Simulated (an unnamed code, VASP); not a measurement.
## C: VASP beside the unnamed code

```
C
1.0
     2.46062    0.00000    0.00000
    -1.23031    2.13096    0.00000
     0.00000    0.00000    8.40566
C
8
Direct
  0.00000 0.00000 0.08563
  0.00000 0.00000 0.58563
  0.00000 0.00000 0.41437
  0.00000 0.00000 0.91437
  0.33333 0.66667 0.16122
  0.66667 0.33333 0.66122
  0.33333 0.66667 0.33878
  0.66667 0.33333 0.83878
```

Change from the starting cell: mode 21 frozen in at -0.060 Å, strain +e along z and -e/2 along x and y +0.0233.

Alike in both runs: task single point; functional LDA; k mesh 12 × 12 × 4; occupations gaussian, width 0.05 eV; no spin polarisation.

```csv
,VASP,unnamed code
version,VASP 6.6.1,unnamed code
potentials or method,"VASP PAW LDA potentials, release 64 (C), cutoff 520 eV","scalar-relativistic, plane waves, PAW"
valence electrons in the cell,32,32
```

```csv
,VASP,unnamed code,unnamed code less VASP
gap on the k mesh at the Fermi level (eV),2.70,2.71,+0.014
least direct gap on the mesh (eV),3.84,3.84,-0.002
pressure (GPa),3.1,1.5,-1.65
"traceless stress, the component that is largest in VASP (GPa)",-23.72,-24.10,-0.387
rms of the force components (eV/Å),2.601,2.595,-0.0059
```

LDA's correlation is that of Perdew and Zunger in VASP and of Perdew and Wang (1992) in the unnamed code. Atom by atom the forces differ by 0.006 eV/Å (rms over components).

Cost of the runs:

|  | VASP | unnamed code |
| --- | --- | --- |
| wall time | not given | 4.2 s |
| run on | 1 core | 2 threads |
| processor | Intel Xeon Platinum 8259CL (Skylake/Cascade Lake) | Arm Neoverse N1 |
| launch command | `mpirun -np 1 vasp_std > vasp.out` | `dft run input.yaml --threads 2 --pin off --max-ram 4096MiB --backend cpu --events-out ev --progress --plain --runs-dir out` |

Each time is that of a single run on a host shared with other jobs, which can slow it. A run may also have computed things that aren't shown. The unnamed code was a development build. These times show the scale of the cost.
